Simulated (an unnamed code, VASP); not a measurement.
**H6C2O in VASP and in the unnamed code**

POSCAR

```
H6C2O
1.0
   14.0000000000      0.0000000000      0.0000000000
    0.0000000000     11.0000000000      0.0000000000
    0.0000000000      0.0000000000     11.0000000000
C O H
2 1 6
Direct
    0.5855560736      0.5214982365      0.4889283080
    0.4185101084      0.5139199934      0.4961400919
    0.4995778351      0.5400299231      0.4238281301
    0.5927138687      0.4260466885      0.5192773838
    0.5897093026      0.5810145618      0.5698290229
    0.6446753893      0.5434341280      0.4273607861
    0.4183392024      0.4181402752      0.5268181023
    0.3551788719      0.5302849514      0.4398515468
    0.4153464349      0.5731163512      0.5773467439
```

INCAR.step1

```
SYSTEM = H6C2O
  PREC = Accurate
  ENCUT = 520
  EDIFF = 1E-5
  ISMEAR = 0
  SIGMA = 0.01
  LREAL = .False.
  LASPH = .True.
  NELM = 120
  ALGO = Normal
  ISIF = 2
  LWAVE = .True.
  NBANDS = 20
  GGA = PE
  GGA_COMPAT = .False.
  NELMDL = -8
```

INCAR.step2

```
SYSTEM = H6C2O
  PREC = Accurate
  ENCUT = 520
  EDIFF = 1E-6
  ISMEAR = 0
  SIGMA = 0.01
  LREAL = .False.
  LASPH = .True.
  NELM = 120
  ALGO = Normal
  ISIF = 2
  LWAVE = .False.
  LCHARG = .True.
  GGA = PE
  LHFCALC = .True.
  AEXX = 0.25
  PRECFOCK = Fast
  LELF = .True.
  LVHAR = .True.
  NBANDS = 20
  ISTART = 1
  GGA_COMPAT = .False.
```

File KPOINTS:

```
Automatic mesh
0
Gamma
  1 1 1
  0 0 0
```

Input for the unnamed code:

```yaml
crystal:
  lattice:
    - [14.0, 0.0, 0.0]
    - [0.0, 11.0, 0.0]
    - [0.0, 0.0, 11.0]
  atoms:
    - { symbol: C, position: [0.5855560736, 0.5214982365, 0.488928308] }
    - { symbol: O, position: [0.4995778351, 0.5400299231, 0.4238281301] }
    - { symbol: C, position: [0.4185101084, 0.5139199934, 0.4961400919] }
    - { symbol: H, position: [0.5927138687, 0.4260466885, 0.5192773838] }
    - { symbol: H, position: [0.5897093026, 0.5810145618, 0.5698290229] }
    - { symbol: H, position: [0.6446753893, 0.543434128, 0.4273607861] }
    - { symbol: H, position: [0.4183392024, 0.4181402752, 0.5268181023] }
    - { symbol: H, position: [0.3551788719, 0.5302849514, 0.4398515468] }
    - { symbol: H, position: [0.4153464349, 0.5731163512, 0.5773467439] }
  symmetry: { tolerance: 0.001 }
scf:
  occupations: { method: fixed }
output:
  forces: true
  stress: false
  core_levels: { shells: { O: "1s" } }
hamiltonian:
  xc: pbe0
kpoints:
  mp_grid: { grid: [1, 1, 1] }
```

Alike in both runs: task single point; functional PBE0; k mesh 1 × 1 × 1; no spin polarisation.

|  | VASP | unnamed code |
| --- | --- | --- |
| version | VASP 6.6.1 | unnamed code |
| potentials or method | VASP PAW PBE potentials, release 64 (C, O, H) | scalar-relativistic, plane waves, PAW |
| plane-wave cutoff (eV) | 520 | 420 |
| occupations | gaussian, width 0.01 eV | fixed |
| valence electrons in the cell | 20 | 20 |

|  | VASP | unnamed code | unnamed code less VASP |
| --- | --- | --- | --- |
| gap on the k mesh at the Fermi level (eV) | 7.14 | 7.14 | -0.004 |
| rms of the force components (eV/Å) | 0.153 | 0.195 | +0.0418 |

How long it took:

|  | VASP | unnamed code |
| --- | --- | --- |
| wall time | not given | 15 s |
| run on | 1 core | 8 threads |
| processor | Intel Xeon 8481C | Arm Neoverse V1 |
| launch command | `mpirun -np 1 vasp_gam > vasp.out` | `dft run input.yaml --threads 8 --pin off --max-ram 16384MiB --backend cpu --events-out ev --progress --plain --runs-dir out` |

Each time is that of a single run on a shared host, so it is rough. A run may also have computed things that aren't shown. The unnamed code was a development build.
